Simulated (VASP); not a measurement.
# MnO2 (P-3m1) in VASP: settings compared

The runs below take MnO2 through single point, with revPBE+D3(BJ), r2SCAN, PBEsol, PBEsol-based global hybrid with 25 % exact exchange, LDA.

Everything below comes from runs of VASP 6.6.1. Logs are shortened: lines on timing, memory, paths and dates and some standing lists are left out, and cuts for length are marked.

### Step 1. The cell of the first run

Symmetry: P-3m1, No. 164, trigonal system. Conventional cell: a = 2.874 Å, b = 2.874 Å, c = 4.562 Å, α = 90.00°, β = 90.00°, γ = 120.00°. Mn (site symmetry -3m) has 6 O at 1.92 Å within 2.5 Å. O (site symmetry 3m) has 3 Mn at 1.92 Å and 3 O at 2.54 Å within 2.6 Å.

### Step 2. Single point, revPBE+D3(BJ), collinear spin, ferromagnetic start

INCAR reads:

```
SYSTEM = MnO2
PREC = Accurate
ENCUT = 520
EDIFF = 1E-7
ISMEAR = -1
SIGMA = 0.05
LREAL = .FALSE.
LASPH = .TRUE.
NELM = 150
ALGO = Normal
ISIF = 2
LWAVE = .FALSE.
LCHARG = .FALSE.
ISPIN = 2
MAGMOM = 4 0 0
LORBIT = 11
LMAXMIX = 4
GGA = RE
IVDW = 12
NBANDS = 24
```

KPOINTS reads:

```
regular mesh
0
G
  11 11 6
  0 0 0
```

POSCAR reads:

```
MnO2
1.0
    2.8737343922      0.0000000000      0.0000000000
   -1.4368671961      2.4887269874      0.0000000000
    0.0000000000      0.0000000000      4.5617177753
Mn O
1 2
Direct
    0.0000000000      0.0000000000      0.5000000000
    0.3333333333      0.6666666667      0.7108630474
    0.6666666667      0.3333333333      0.2891369526
```

Potentials or basis: VASP PAW PBE potentials, release 64 (Mn_pv, O).

Started as:

```
> cat potpaw_PBE.64/Mn_pv/POTCAR potpaw_PBE.64/O/POTCAR > POTCAR
> mpirun -np 1 vasp_std > vasp.out
```

OUTCAR:

```text
SYSTEM = MnO2
   PREC = Accurate
   ENCUT = 520
   EDIFF = 1E-7
   ISMEAR = -1
   LREAL = .FALSE.
   LASPH = .TRUE.
   NELM = 150
   ISIF = 2
   ISPIN = 2
   LORBIT = 11
   GGA = RE
   IVDW = 12
 IVDW          = 12

 ion  position               nearest neighbor table
   1  0.000  0.000  0.500-   2 1.92   3 1.92   3 1.92   2 1.92   3 1.92   2 1.92
   2  0.333  0.667  0.711-   1 1.92   1 1.92   1 1.92
   3  0.667  0.333  0.289-   1 1.92   1 1.92   1 1.92

  LATTYP: Found a hexagonal cell.
 ALAT       =     2.8737343922
 C/A-ratio  =     1.5873832278

  Lattice vectors:

 A1 = (   2.8737343922,   0.0000000000,   0.0000000000)
 A2 = (  -1.4368671961,   2.4887269874,   0.0000000000)
 A3 = (   0.0000000000,   0.0000000000,   4.5617177753)

Analysis of symmetry for initial positions (statically):
=====================================================================
 Subroutine PRICEL returns:
 Original cell was already a primitive cell.

 Routine SETGRP: Setting up the symmetry group for a
 hexagonal supercell.

 Subroutine GETGRP returns: Found 12 space group operations
 (whereof 12 operations were pure point group operations)
 out of a pool of 24 trial point group operations.

The static configuration has the point symmetry D_3d.

Analysis of symmetry for dynamics (positions and initial velocities):
=====================================================================
 Subroutine PRICEL returns:
 Original cell was already a primitive cell.

 Routine SETGRP: Setting up the symmetry group for a
 hexagonal supercell.

 Subroutine GETGRP returns: Found 12 space group operations
 (whereof 12 operations were pure point group operations)
 out of a pool of 24 trial point group operations.

The dynamic configuration has the point symmetry D_3d.

Analysis of structural, dynamic, and magnetic symmetry:
=====================================================================
 Subroutine PRICEL returns:
 Original cell was already a primitive cell.

 Routine SETGRP: Setting up the symmetry group for a
 hexagonal supercell.

 Subroutine GETGRP returns: Found 12 space group operations
 (whereof 12 operations were pure point group operations)
 out of a pool of 24 trial point group operations.

The overall configuration has the point symmetry D_3d.

 Subroutine INISYM returns: Found 12 space group operations
[... 120 lines left out ...]
  volume/ion in A,a.u.               =      10.88        73.39
  Fermi-wavevector in a.u.,A,eV,Ry     =   1.498088  2.830976 30.535126  2.244268
  Thomas-Fermi vector in A             =   2.609892
   LORBIT       =     11    0 simple, 1 ext, 2 COOP (PROOUT), +10 PAW based schemes
   GGA     = RE    functional components
   LHFCALC =     F    Hartree Fock is set to
   AEXX    =    0.0000 exact exchange contribution
   IVDW    =    12    specifies the selected vdW correction
   LEPSILON=     F    determine dielectric tensor
   LRPA    =     F    only Hartree local field effects (RPA)
 spin polarized calculation
  energy-cutoff  :      520.00
  volume of cell :       32.63
 maximum number of plane-waves:       911
 NGX is ok and might be reduce to    24

 number of electron      25.0000004 magnetization       3.0000193

 Free energy of the ion-electron system (eV)
  ---------------------------------------------------
  ext. energy  EPLUGINS =         0.00000000
  ---------------------------------------------------
  free energy    TOTEN  =       -22.79998557 eV

  energy without entropy =      -22.79998358  energy(sigma->0) =      -22.79998457

 E-fermi :   3.7683     XC(G=0): -10.5751

 val. band max:        3.2683472191   @ k =   0.0909   0.0909   0.5000
 cond. band min:       4.2344940887   @ k =   0.0000   0.0000   0.5000
 fundamental gap:      0.9661468696
 Fermi energy:         3.7683176627

 spin component 1

 k-point     1 :       0.0000    0.0000    0.0000
  band No.  band energies     occupation
      1     -47.0736      1.00000
      2     -47.0681      1.00000
      3     -47.0681      1.00000
      4     -16.1781      1.00000
      5     -13.9637      1.00000
      6      -2.8700      1.00000
[... 637 lines left out ...]
     23      24.0352      0.00000
     24      26.7576      0.00000

 [... further k-points ...]

 spin component 2

 k-point     1 :       0.0000    0.0000    0.0000
  band No.  band energies     occupation
      1     -43.9494      1.00000
      2     -43.9494      1.00000
      3     -43.7912      1.00000
      4     -16.0523      1.00000
      5     -13.8842      1.00000
      6      -1.9996      1.00000
[... 637 lines left out ...]
     23      24.8132      0.00000
     24      26.8989      0.00000

 [... further k-points ...]

------------------------ aborting loop because EDIFF is reached ----------------------------------------

 Edisp (eV)   -0.79546

 E8    (eV) :    -0.5019

  FORCE on cell =-STRESS in cart. coord.  units (eV):
  Direction    XX          YY          ZZ          XY          YZ          ZX
  --------------------------------------------------------------------------------------
  -------------------------------------------------------------------------------------
  Total       0.24121     0.24121     0.11891     0.00000    -0.00000     0.00000
  in kB      11.84565    11.84565     5.83968     0.00000    -0.00000     0.00000
  external pressure =        9.84 kB  Pullay stress =        0.00 kB

 VOLUME and BASIS-vectors are now :
 -----------------------------------------------------------------------------
  energy-cutoff  :      520.00
  volume of cell :       32.63
      direct lattice vectors                 reciprocal lattice vectors
     2.873734392  0.000000000  0.000000000     0.347979271  0.200905926  0.000000000
    -1.436867196  2.488726987  0.000000000     0.000000000  0.401811852  0.000000000
     0.000000000  0.000000000  4.561717775     0.000000000  0.000000000  0.219215666

 POSITION                                       TOTAL-FORCE (eV/Angst)
 -----------------------------------------------------------------------------------
      0.00000      0.00000      2.28086        -0.000000      0.000000      0.000000
     -0.00000      1.65915      3.24276         0.000000     -0.000000      0.088960
      1.43687      0.82958      1.31896        -0.000000      0.000000     -0.088960
 -----------------------------------------------------------------------------------
    total drift:                               -0.000000      0.000000      0.000000

  FREE ENERGIE OF THE ION-ELECTRON SYSTEM (eV)
  ---------------------------------------------------
  free  energy   TOTEN  =       -23.5954411812 eV

  energy  without entropy=      -23.5954391932  energy(sigma->0) =      -23.59544019

 total charge

# of ion       s       p       d       tot
------------------------------------------
    1        0.346   6.446   4.896  11.688
    2        1.587   3.411   0.000   4.998
    3        1.587   3.411   0.000   4.998
--------------------------------------------------
tot          3.519  13.268   4.896  21.683

 magnetization (x)

# of ion       s       p       d       tot
------------------------------------------
    1        0.030   0.039   2.799   2.868
    2        0.004   0.025   0.000   0.029
    3        0.004   0.025   0.000   0.029
--------------------------------------------------
tot          0.037   0.089   2.799   2.926
```

stdout:

```text
POSCAR found type information on POSCAR MnO
 POSCAR found :  2 types and       3 ions
 scaLAPACK will be used
 -----------------------------------------------------------------------------
|                                                                             |
|                                                                             |
|     You enforced a specific xc type in the INCAR file but a different       |
|     I HOPE YOU KNOW WHAT YOU ARE DOING!                                     |
|                                                                             |
 -----------------------------------------------------------------------------

 LDA part: xc-table for (Slater+PW92), standard interpolation
 POSCAR, INCAR and KPOINTS ok, starting setup
 FFT: planning ... GRIDC
 FFT: planning ... GRID_SOFT
 FFT: planning ... GRID
 WAVECAR not read
 entering main loop
```

It took 2.7 min on 1 thread of AMD EPYC 7R43 (Zen 3), shared host; peak memory 0.21 GiB.

Results:

```yaml
Free_energy: -23.5954 eV
Pressure: 1.0 GPa
Largest_force: 0.089 eV/Å
Band_gap_on_the_k_mesh: 0.97 eV (least direct gap 1.04 eV)
Net_moment: 3.00 μB per cell
Site_moments: Mn +2.87; O +0.03 μB
Valence_electrons_inside_the_program's_atomic_spheres: Mn 11.69; O 5.00
Dispersion_energy_per_atom: -0.265 eV
```

Forces on the atoms (eV/Å):
```
Mn   0.000  0.000  0.000
O    0.000  0.000  0.089
O    0.000  0.000 -0.089
```

Levels at points of the mesh, in eV from the valence-band top:
Spin up:
```tsv
k point	band 10	band 11	band 12	band 13	band 14	band 15	band 16	band 17	band 18	band 19
(0.00, 0.00, 0.00)	-2.38	-1.28	-1.28	-0.96	-0.41	2.83	2.83	7.30	10.50	15.26
(0.00, 0.00, 0.50)	-2.38	-2.30	-1.33	-1.33	-0.08	2.89	2.89	9.46	9.49	14.17
```
Spin down:
```csv
k point,band 8,band 9,band 10,band 11,band 12,band 13,band 14,band 15
"(0.00, 0.00, 0.00)",-4.81,-1.24,-1.24,-0.81,0.97,0.97,2.49,4.13
"(0.00, 0.00, 0.50)",-4.34,-2.19,-1.30,-1.30,0.97,0.97,2.61,4.19
```

Caveat: the PAW data sets were made with another functional, which shifts forces and pressure a little; a cell with one magnetic atom can't hold antiferromagnetic order, which such compounds often take. A k mesh can miss the band edges.

### Step 3. Single point, r2SCAN, collinear spin, ferromagnetic start

This run uses another cell than the first one, of 11.06 Å³/atom.

POSCAR reads:

```
MnO2
1.0
    2.8754964680      0.0000000000      0.0000000000
   -1.4377482340      2.4902529899      0.0000000000
    0.0000000000      0.0000000000      4.6318476229
Mn O
1 2
Direct
    0.0000000000      0.0000000000      0.5000000000
    0.3333333333      0.6666666667      0.7062925700
    0.6666666667      0.3333333333      0.2937074300
```

INCAR.step1 reads:

```
PREC = Accurate ; ENCUT = 770
ISMEAR = -1 ; SIGMA = 0.05
LREAL = False ; LASPH = True
NELM = 200 ; ISPIN = 2
MAGMOM = 4 0 0 ; LMAXMIX = 4
NBANDS = 24 ; GGA = PE
ALGO = Normal ; EDIFF = 1E-5
LWAVE = True ; LCHARG = False
GGA_COMPAT = False
```

INCAR.step2 reads:

```
PREC = Accurate ; ENCUT = 770
EDIFF = 1E-6 ; ISMEAR = -1
SIGMA = 0.05 ; LREAL = False
LASPH = True ; NELM = 200
ALGO = Normal ; ISIF = 2
LWAVE = False ; LCHARG = True
ISPIN = 2 ; MAGMOM = 4 0 0
LORBIT = 11 ; LMAXMIX = 4
METAGGA = R2SCAN ; LMIXTAU = True
LELF = True ; LVHAR = True
NBANDS = 24 ; ISTART = 1
GGA_COMPAT = False
```

KPOINTS reads:

```
Automatic mesh
0
Gamma
  11 11 6
```

Potentials or basis: VASP PAW PBE potentials, release 64 (Mn_sv, O).

Started as:

```
> cat potpaw_PBE.64/Mn_sv/POTCAR potpaw_PBE.64/O/POTCAR > POTCAR
> cp INCAR.step1 INCAR
> mpirun -np 1 vasp_std > vasp.out
> cp INCAR.step2 INCAR
> mpirun -np 1 vasp_std > vasp.out
```

OUTCAR:

```text
PREC = Accurate
   ENCUT = 770
   EDIFF = 1E-6
   ISMEAR = -1
   LREAL = False
   LASPH = True
   NELM = 200
   ISIF = 2
   ISPIN = 2
   LORBIT = 11
   METAGGA = R2SCAN
   ISTART = 1

 ion  position               nearest neighbor table
   1  0.000  0.000  0.500-   2 1.92   3 1.92   3 1.92   2 1.92   3 1.92   2 1.92
   2  0.333  0.667  0.706-   1 1.92   1 1.92   1 1.92
   3  0.667  0.333  0.294-   1 1.92   1 1.92   1 1.92

  LATTYP: Found a hexagonal cell.
 ALAT       =     2.8754964680
 C/A-ratio  =     1.6107992739

  Lattice vectors:

 A1 = (   2.8754964680,   0.0000000000,   0.0000000000)
 A2 = (  -1.4377482340,   2.4902529899,   0.0000000000)
 A3 = (   0.0000000000,   0.0000000000,   4.6318476229)

Analysis of symmetry for initial positions (statically):
=====================================================================
 Subroutine PRICEL returns:
 Original cell was already a primitive cell.

 Routine SETGRP: Setting up the symmetry group for a
 hexagonal supercell.

 Subroutine GETGRP returns: Found 12 space group operations
 (whereof 12 operations were pure point group operations)
 out of a pool of 24 trial point group operations.

The static configuration has the point symmetry D_3d.

Analysis of symmetry for dynamics (positions and initial velocities):
=====================================================================
 Subroutine PRICEL returns:
 Original cell was already a primitive cell.

 Routine SETGRP: Setting up the symmetry group for a
 hexagonal supercell.

 Subroutine GETGRP returns: Found 12 space group operations
 (whereof 12 operations were pure point group operations)
 out of a pool of 24 trial point group operations.

The dynamic configuration has the point symmetry D_3d.

Analysis of structural, dynamic, and magnetic symmetry:
=====================================================================
 Subroutine PRICEL returns:
 Original cell was already a primitive cell.

[... 153 lines left out ...]
  free energy    TOTEN  =       -32.73065145 eV

  energy without entropy =      -32.73065145  energy(sigma->0) =      -32.73065145

 E-fermi :   4.4200     XC(G=0): -11.4354

 val. band max:        3.4079801228   @ k =   0.0909   0.0909   0.5000
 cond. band min:       5.3941941909   @ k =   0.0000   0.0000   0.5000
 fundamental gap:      1.9862140681
 Fermi energy:         4.4199985257

 spin component 1

 k-point     1 :       0.0000    0.0000    0.0000
  band No.  band energies     occupation
      1     -81.3685      1.00000
      2     -48.7933      1.00000
      3     -48.7468      1.00000
      4     -48.7468      1.00000
      5     -16.6570      1.00000
      6     -14.4454      1.00000
[... 637 lines left out ...]
     23      23.7104      0.00000
     24      25.5183      0.00000

 [... further k-points ...]

 spin component 2

 k-point     1 :       0.0000    0.0000    0.0000
  band No.  band energies     occupation
      1     -77.1601      1.00000
      2     -44.6242      1.00000
      3     -44.6242      1.00000
      4     -44.4361      1.00000
      5     -16.6047      1.00000
      6     -14.4153      1.00000
[... 637 lines left out ...]
     23      24.4090      0.00000
     24      26.4360      0.00000

 [... further k-points ...]

------------------------ aborting loop because EDIFF is reached ----------------------------------------

  FORCE on cell =-STRESS in cart. coord.  units (eV):
  Direction    XX          YY          ZZ          XY          YZ          ZX
  --------------------------------------------------------------------------------------
  -------------------------------------------------------------------------------------
  Total       -1.0732581     -1.0732581     -0.6903989     -0.0000000      0.0000000      0.0000000
  in kB      -51.8446763    -51.8446763    -33.3503255     -0.0000000      0.0000000      0.0000000
  external PRESSURE =     -45.6798927 kB  Pullay stress =       0.0000000 kB

 VOLUME and BASIS-vectors are now :
 -----------------------------------------------------------------------------
  energy-cutoff  :      770.00
  volume of cell :       33.17
      direct lattice vectors                 reciprocal lattice vectors
     2.875496468  0.000000000  0.000000000     0.347766033  0.200782813  0.000000000
    -1.437748234  2.490252990  0.000000000     0.000000000  0.401565626  0.000000000
     0.000000000  0.000000000  4.631847623     0.000000000  0.000000000  0.215896567

 POSITION                                       TOTAL-FORCE (eV/Angst)
 -----------------------------------------------------------------------------------
      0.00000      0.00000      2.31592         0.000000      0.000000      0.000000
     -0.00000      1.66017      3.27144         0.000000      0.000000     -0.371338
      1.43775      0.83008      1.36041        -0.000000      0.000000      0.371338
 -----------------------------------------------------------------------------------
    total drift:                               -0.000000     -0.000000      0.000000

  FREE ENERGIE OF THE ION-ELECTRON SYSTEM (eV)
  ---------------------------------------------------
  free  energy   TOTEN  =       -32.7306514453 eV

  energy  without entropy=      -32.7306514451  energy(sigma->0) =      -32.73065145

 total charge

# of ion       s       p       d       tot
------------------------------------------
    1        2.199   6.114   4.408  12.721
    2        1.582   3.442   0.000   5.024
    3        1.582   3.442   0.000   5.024
--------------------------------------------------
tot          5.362  12.998   4.408  22.768

 magnetization (x)

# of ion       s       p       d       tot
------------------------------------------
    1        0.025   0.017   2.806   2.849
    2        0.004  -0.004   0.000  -0.000
    3        0.004  -0.004   0.000  -0.000
--------------------------------------------------
tot          0.033   0.008   2.806   2.848
```

It took 6 min on 1 thread of Intel Xeon 6975P-C (Granite Rapids), shared host; peak memory 0.33 GiB.

Results:

* Free energy: -32.7307 eV
* Pressure: -4.6 GPa
* Largest force: 0.371 eV/Å
* Band gap on the k mesh: 1.99 eV (least direct gap 2.09 eV)
* Net moment: 3.00 μB per cell
* Site moments: Mn +2.85; O -0.00 μB
* Valence electrons inside the program's atomic spheres: Mn 12.72; O 5.02

Forces on the atoms (eV/Å):
```
Mn   0.000  0.000  0.000
O    0.000  0.000 -0.371
O    0.000  0.000  0.371
```

Levels at points of the mesh, in eV from the valence-band top:
Spin up:
```tsv
k point	band 11	band 12	band 13	band 14	band 15	band 16	band 17	band 18	band 19	band 20
(0.00, 0.00, 0.00)	-2.64	-0.96	-0.96	-0.71	-0.49	3.37	3.37	8.00	11.41	15.94
(0.00, 0.00, 0.50)	-2.65	-2.00	-1.01	-1.01	-0.10	3.42	3.42	10.18	10.37	14.70
```
Spin down:
| k point | band 9 | band 10 | band 11 | band 12 | band 13 | band 14 | band 15 | band 16 |
| --- | --- | --- | --- | --- | --- | --- | --- | --- |
| (0.00, 0.00, 0.00) | -4.63 | -0.99 | -0.99 | -0.58 | 1.99 | 1.99 | 3.54 | 4.97 |
| (0.00, 0.00, 0.50) | -4.10 | -1.89 | -1.04 | -1.04 | 1.99 | 1.99 | 3.65 | 5.01 |

Caveat: the cell stands under tension; the PAW data sets were made with another functional, which shifts forces and pressure a little; a cell with one magnetic atom can't hold antiferromagnetic order, which such compounds often take.

[end of part 1 of 3]
